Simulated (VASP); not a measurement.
# YTaP2 (P-3m1) in VASP: single point with PBE

Aim: the single point of YTaP2 with PBE.

Everything below comes from runs of VASP 6.6.1. Logs are shortened: lines on timing, memory, paths and dates and some standing lists are left out, and cuts for length are marked.

## Step 1: The cell of the first run

Symmetry: P-3m1, No. 164, trigonal system. The conventional cell has a = 3.695 Å, b = 3.695 Å, c = 6.582 Å, α = 90.00°, β = 90.00°, γ = 120.00°. Y (site symmetry -3m) has 6 P at 2.82 Å and 2 Ta at 3.29 Å and 6 Y at 3.70 Å within 3.7 Å. Ta (site symmetry -3m) has 6 P at 2.58 Å and 2 Y at 3.29 Å within 3.4 Å. Within 3.4 Å of P (site symmetry 3m) lie 3 Ta at 2.58 Å and 3 Y at 2.82 Å.

## Step 2: Single point, PBE

Contents of INCAR:

```
PREC = Accurate
ENCUT = 500
EDIFF = 1E-6
ISMEAR = 0
SIGMA = 0.2
LREAL = F
LASPH = T
NELM = 120
ALGO = Normal
ISIF = 2
LWAVE = F
LCHARG = F
GGA = PE
NBANDS = 42
GGA_COMPAT = F
```

Contents of KPOINTS:

```
regular mesh
0
Gamma
  6 4 4
```

Contents of POSCAR:

```
YTaP2
1.0
    3.6950732244      0.0000000000      0.0000000000
    0.0000000000      6.4000545624      0.0000000000
    0.0000000000      0.0000000000      6.5821918333
Y Ta P
2 2 4
Direct
    0.0000000000      0.0000000000      0.0000000000
    0.5000000000      0.5000000000      0.0000000000
    0.0000000000      0.0000000000      0.5000000000
    0.5000000000      0.5000000000      0.5000000000
    0.5000000000      0.1666666667      0.7205293551
    0.0000000000      0.6666666667      0.7205293551
    1.0000000000      0.3333333333      0.2794706449
    0.5000000000      0.8333333333      0.2794706449
```

Potentials or basis: VASP PAW PBE potentials, release 64 (Y_sv, Ta_pv, P).

Started as:

```
cat potpaw_PBE.64/Y_sv/POTCAR potpaw_PBE.64/Ta_pv/POTCAR potpaw_PBE.64/P/POTCAR > POTCAR
mpirun -np 1 vasp_std > vasp.out
```

OUTCAR:

```text
PREC = Accurate
   ENCUT = 500
   EDIFF = 1E-6
   ISMEAR = 0
   LREAL = F
   LASPH = T
   NELM = 120
   ISIF = 2
   GGA = PE

 ion  position               nearest neighbor table
   1  0.000  0.000  0.000-   6 2.82   7 2.82   5 2.82   8 2.82   5 2.82   8 2.82   3 3.29   3 3.29
                             2 3.70   2 3.70   2 3.70   2 3.70
   2  0.500  0.500  0.000-   5 2.82   8 2.82   7 2.82   6 2.82   6 2.82   7 2.82   4 3.29   4 3.29
                             1 3.70   1 3.70   1 3.70   1 3.70
   3  0.000  0.000  0.500-   6 2.58   7 2.58   5 2.58   8 2.58   5 2.58   8 2.58   1 3.29   1 3.29

   4  0.500  0.500  0.500-   5 2.58   8 2.58   7 2.58   6 2.58   6 2.58   7 2.58   2 3.29   2 3.29

   5  0.500  0.167  0.721-   4 2.58   3 2.58   3 2.58   2 2.82   1 2.82   1 2.82
   6  0.000  0.667  0.721-   3 2.58   4 2.58   4 2.58   1 2.82   2 2.82   2 2.82
   7  0.000  0.333  0.279-   3 2.58   4 2.58   4 2.58   1 2.82   2 2.82   2 2.82
   8  0.500  0.833  0.279-   4 2.58   3 2.58   3 2.58   2 2.82   1 2.82   1 2.82

  LATTYP: Found a simple orthorhombic cell.
 ALAT       =     3.6950732244
 B/A-ratio  =     1.7320508076
 C/A-ratio  =     1.7813427322

  Lattice vectors:

 A1 = (   3.6950732244,   0.0000000000,   0.0000000000)
 A2 = (   0.0000000000,   6.4000545624,   0.0000000000)
 A3 = (   0.0000000000,   0.0000000000,   6.5821918333)

Analysis of symmetry for initial positions (statically):
=====================================================================
 Subroutine PRICEL returns following result:

  LATTYP: Found a hexagonal cell.
 ALAT       =     3.6950732244
 C/A-ratio  =     1.7813427322

  Lattice vectors:

 A1 = (  -3.6950732244,   0.0000000000,   0.0000000000)
 A2 = (   1.8475366122,  -3.2000272812,   0.0000000000)
 A3 = (   0.0000000000,   0.0000000000,   6.5821918333)

   2 primitive cells build up your supercell.

 Routine SETGRP: Setting up the symmetry group for a
 simple orthorhombic supercell.

 Subroutine GETGRP returns: Found  4 space group operations
 (whereof  4 operations were pure point group operations)
 out of a pool of  8 trial point group operations.

The static configuration has the point symmetry C_2h.

Analysis of symmetry for dynamics (positions and initial velocities):
=====================================================================
 Subroutine PRICEL returns following result:

  LATTYP: Found a hexagonal cell.
 ALAT       =     3.6950732244
 C/A-ratio  =     1.7813427322

  Lattice vectors:

 A1 = (  -3.6950732244,   0.0000000000,   0.0000000000)
 A2 = (   1.8475366122,  -3.2000272812,   0.0000000000)
 A3 = (   0.0000000000,   0.0000000000,   6.5821918333)

   2 primitive cells build up your supercell.

 Routine SETGRP: Setting up the symmetry group for a
 simple orthorhombic supercell.

 Subroutine GETGRP returns: Found  4 space group operations
 (whereof  4 operations were pure point group operations)
 out of a pool of  8 trial point group operations.

The dynamic configuration has the point symmetry C_2h.

 Subroutine INISYM returns: Found  4 space group operations
 (whereof  4 operations are pure point group operations),
 and found     2 'primitive' translations

----------------------------------------------------------------------------------------

                                     Primitive cell

  volume of cell :      77.8300

  direct lattice vectors                    reciprocal lattice vectors
    -3.695073224  0.000000000  0.000000000    -0.270630631 -0.156248668  0.000000000
     1.847536612 -3.200027281  0.000000000    -0.000000000 -0.312497336  0.000000000
     0.000000000  0.000000000  6.582191833     0.000000000  0.000000000  0.151925077

  length of vectors
     3.695073224  3.695073224  6.582191833     0.312497336  0.312497336  0.151925077

  position of ions in fractional coordinates (direct lattice)
     0.000000000  0.000000000  0.000000000
     0.000000000  0.000000000  0.500000000
     0.333333333  0.666666667  0.720529355
     0.666666667  0.333333333  0.279470645

  ion indices of the primitive-cell ions
   primitive index   ion index
                 1           1
                 2           3
                 3           6
                 4           7

----------------------------------------------------------------------------------------

 KPOINTS: regular mesh

Automatic generation of k-mesh.
 Grid dimensions read from file:
 generate k-points for:    6    4    4

 Generating k-lattice:

  Cartesian coordinates                     Fractional coordinates (reciprocal lattice)
     0.045105105  0.000000000  0.000000000     0.166666667  0.000000000  0.000000000
     0.000000000  0.039062167  0.000000000     0.000000000  0.250000000  0.000000000
     0.000000000  0.000000000  0.037981269     0.000000000  0.000000000  0.250000000

  Length of vectors
     0.045105105  0.039062167  0.037981269

  Shift w.r.t. Gamma in fractional coordinates (k-lattice)
     0.000000000  0.000000000  0.000000000

 Subroutine IBZKPT returns following result:
 ===========================================

 Found     40 irreducible k-points:

 Following reciprocal coordinates:
            Coordinates               Weight
  0.000000  0.000000  0.000000      1.000000
  0.166667  0.000000  0.000000      2.000000
  0.333333  0.000000  0.000000      2.000000
  0.500000  0.000000  0.000000      1.000000
  0.000000  0.250000  0.000000      2.000000
  0.166667  0.250000  0.000000      4.000000
[... 16 lines left out ...]
  0.500000  0.250000  0.250000      2.000000
  0.500000  0.250000 -0.250000      2.000000
 [... further k-points ...]
   k-points           NKPTS =     40   k-points in BZ     NKDIM =     40   number of bands    NBANDS=     42
   number of dos      NEDOS =    301   number of ions     NIONS =      8
   total plane-waves  NPLWV =  64512
   dimension x,y,z NGX =    28 NGY =   48 NGZ =   48
   dimension x,y,z NGXF=    56 NGYF=   96 NGZF=   96
   ions per type =               2   2   4
   NGX,Y,Z   is equivalent  to a cutoff of  12.60, 12.47, 12.12 a.u.
   NGXF,Y,Z  is equivalent  to a cutoff of  25.20, 24.94, 24.25 a.u.
 SYSTEM =  unknown system
   PREC   = accura    normal or accurate (medium, high low for compatibility)
   ISTART =      0    job   : 0-new  1-cont  2-samecut
   ICHARG =      2    charge: 1-file 2-atom 10-const
   ISPIN  =      1    spin polarized calculation?
   LNONCOLLINEAR =      F non collinear calculations
   LSORBIT =      F    spin-orbit coupling
   LASPH  =      T    aspherical Exc in radial PAW
   ENCUT  =  500.0 eV  36.75 Ry    6.06 a.u.   6.74 11.67 12.00*2*pi/ulx,y,z
   NELM   =    120;   NELMIN=  2; NELMDL= -5     # of ELM steps
   EDIFF  = 0.1E-05   stopping-criterion for ELM
   LREAL  =      F    real-space projection
   EDIFFG = 0.1E-04   stopping-criterion for IOM
   NSW    =      0    number of steps for IOM
   IBRION =     -1    ionic relax: 0-MD 1-quasi-New 2-CG
   NFREE  =      0    steps in history (QN), initial steepest desc. (CG)
   ISIF   =      2    stress and relaxation
   ISYM   =      2    0-nonsym 1-usesym 2-fastsym
   POTIM  = 0.5000    time-step for ionic-motion
   TEBEG  =    0.0;   TEEND  =   0.0 temperature during run
   PSTRESS=    0.0 pullay stress
   NELECT =      64.0000    total number of electrons
   NUPDOWN=      -1.0000    fix difference up-down
   EMIN   =  10.00;   EMAX   =-10.00  energy-range for DOS
   EFERMI =   0.00;   METHOD = LEGACY
   ISMEAR =     0;   SIGMA  =   0.20  broadening in eV -4-tet -1-fermi 0-gaus
   EFERMI_NEDOS =   21; number of points for ismear=-14 and -15
   IALGO  =     38    algorithm
   IMIX   =      4    mixing-type and parameters
     AMIX     =   0.40;   BMIX     =  1.00
     AMIX_MAG =   1.60;   BMIX_MAG =  1.00
  volume/ion in A,a.u.               =      19.46       131.31
  Fermi-wavevector in a.u.,A,eV,Ry     =   1.217332  2.300424 20.162438  1.481897
  Thomas-Fermi vector in A             =   2.352656
   LORBIT       =      0    0 simple, 1 ext, 2 COOP (PROOUT), +10 PAW based schemes
   GGA     = PE    functional components
   LHFCALC =     F    Hartree Fock is set to
   AEXX    =    0.0000 exact exchange contribution
   IVDW    =     0    specifies the selected vdW correction
   LEPSILON=     F    determine dielectric tensor
   LRPA    =     F    only Hartree local field effects (RPA)
 non-spin polarized calculation
 Gauss-broadening in eV      SIGMA  =   0.20
  energy-cutoff  :      500.00
  volume of cell :      155.66
 maximum number of plane-waves:      4000
   NGX = 13   NGY = 23   NGZ = 25

 number of electron      63.9999996 magnetization

 Free energy of the ion-electron system (eV)
  ---------------------------------------------------
  ext. energy  EPLUGINS =         0.00000000
  ---------------------------------------------------
  free energy    TOTEN  =       -66.20099149 eV

  energy without entropy =      -66.10985762  energy(sigma->0) =      -66.15542455

 E-fermi :   6.2683     XC(G=0): -10.9103

 val. band max:        6.2670405545   @ k =   0.1667   0.5000   0.5000
 cond. band min:       6.2693299705   @ k =   0.5000   0.0000   0.5000
 fundamental gap:      0.0022894160
 Fermi energy:         6.2683400655

 k-point     1 :       0.0000    0.0000    0.0000
  band No.  band energies     occupation
      1     -36.1396      2.00000
      2     -36.1062      2.00000
      3     -29.0200      2.00000
      4     -28.9419      2.00000
      5     -28.9211      2.00000
      6     -28.9180      2.00000
[... 34 lines left out ...]
     41       9.8618      0.00000
     42      10.0429      0.00000

 k-point     2 :       0.1667    0.0000    0.0000
  band No.  band energies     occupation
      1     -36.1332      2.00000
      2     -36.1042      2.00000
      3     -29.0117      2.00000
      4     -28.9575      2.00000
      5     -28.9369      2.00000
      6     -28.9260      2.00000
[... 34 lines left out ...]
     41       9.7143      0.00000
     42       9.8886      0.00000

 k-point     3 :       0.3333    0.0000    0.0000
  band No.  band energies     occupation
      1     -36.1188      2.00000
      2     -36.1020      2.00000
      3     -28.9903      2.00000
      4     -28.9872      2.00000
      5     -28.9755      2.00000
      6     -28.9408      2.00000
[... 34 lines left out ...]
     41       9.3983      0.00000
     42       9.7024      0.00000

 k-point     4 :       0.5000    0.0000    0.0000
  band No.  band energies     occupation
      1     -36.1062      2.00000
      2     -36.1062      2.00000
      3     -28.9984      2.00000
      4     -28.9984      2.00000
      5     -28.9639      2.00000
      6     -28.9639      2.00000
[... 844 lines left out ...]
     41       9.7286      0.00000
     42       9.9258      0.00000

 k-point    23 :       0.5000    0.2500    0.2500
  band No.  band energies     occupation
      1     -36.1063      2.00000
      2     -36.1063      2.00000
      3     -29.0098      2.00000
      4     -29.0098      2.00000
      5     -28.9523      2.00000
      6     -28.9523      2.00000
[... 34 lines left out ...]
     41       9.7217      0.00000
     42       9.7217      0.00000

 k-point    24 :       0.5000    0.2500   -0.2500
  band No.  band energies     occupation
      1     -36.1063      2.00000
      2     -36.1063      2.00000
      3     -29.0098      2.00000
      4     -29.0098      2.00000
      5     -28.9523      2.00000
      6     -28.9523      2.00000
[... 34 lines left out ...]
     41       9.8992      0.00000
     42       9.8992      0.00000

 [... further k-points ...]

------------------------ aborting loop because EDIFF is reached ----------------------------------------

  FORCE on cell =-STRESS in cart. coord.  units (eV):
  Direction    XX          YY          ZZ          XY          YZ          ZX
  --------------------------------------------------------------------------------------
  -------------------------------------------------------------------------------------
  Total        0.1045306     -0.0268815     -0.0388886      0.0000000      0.0956385      0.0000000
  in kB        1.0759116     -0.2766857     -0.4002719      0.0000000      0.9843873      0.0000000
  external PRESSURE =       0.1329847 kB  Pullay stress =       0.0000000 kB

 VOLUME and BASIS-vectors are now :
 -----------------------------------------------------------------------------
  energy-cutoff  :      500.00
  volume of cell :      155.66
      direct lattice vectors                 reciprocal lattice vectors
     3.695073224  0.000000000  0.000000000     0.270630631  0.000000000  0.000000000
     0.000000000  6.400054562  0.000000000     0.000000000  0.156248668  0.000000000
     0.000000000  0.000000000  6.582191833     0.000000000  0.000000000  0.151925077

 POSITION                                       TOTAL-FORCE (eV/Angst)
 -----------------------------------------------------------------------------------
      0.00000      0.00000      0.00000        -0.000000      0.000000     -0.000000
      1.84754      3.20003      0.00000        -0.000000      0.000000     -0.000000
      0.00000      0.00000      3.29110        -0.000000      0.000000     -0.000000
      1.84754      3.20003      3.29110        -0.000000      0.000000     -0.000000
      1.84754      1.06668      4.74266        -0.000000      0.000665      0.014648
      0.00000      4.26670      4.74266        -0.000000      0.000665      0.014648
      0.00000      2.13335      1.83953         0.000000     -0.000665     -0.014648
      1.84754      5.33338      1.83953         0.000000     -0.000665     -0.014648
 -----------------------------------------------------------------------------------
    total drift:                                0.000000      0.000000      0.000000

  FREE ENERGIE OF THE ION-ELECTRON SYSTEM (eV)
  ---------------------------------------------------
  free  energy   TOTEN  =       -66.2009914853 eV

  energy  without entropy=      -66.1098576208  energy(sigma->0) =      -66.15542455
```

Wall time 3.5 min (1 thread of Intel Xeon 8481C, shared host); peak memory 0.4 GiB.

What came out:

* Free energy: -66.2010 eV
* Pressure: 0.0 GPa
* Largest force: 0.015 eV/Å
* Band gap on the k mesh: zero (bands 32 and 33 overlap by 0.67 eV)

Forces in eV/Å, atoms in the order of the input:
```
Y    0.000  0.000  0.000
Y    0.000  0.000  0.000
Ta   0.000  0.000  0.000
Ta   0.000  0.000  0.000
P    0.000  0.001  0.015
P    0.000  0.001  0.015
P    0.000 -0.001 -0.015
P    0.000 -0.001 -0.015
```

Stress tensor (GPa, compression positive):
```
 0.11  0.00  0.00
 0.00 -0.03  0.10
 0.00  0.10 -0.04
```

Caveat: spin-orbit coupling is left out, which moves the levels of the heavy elements.
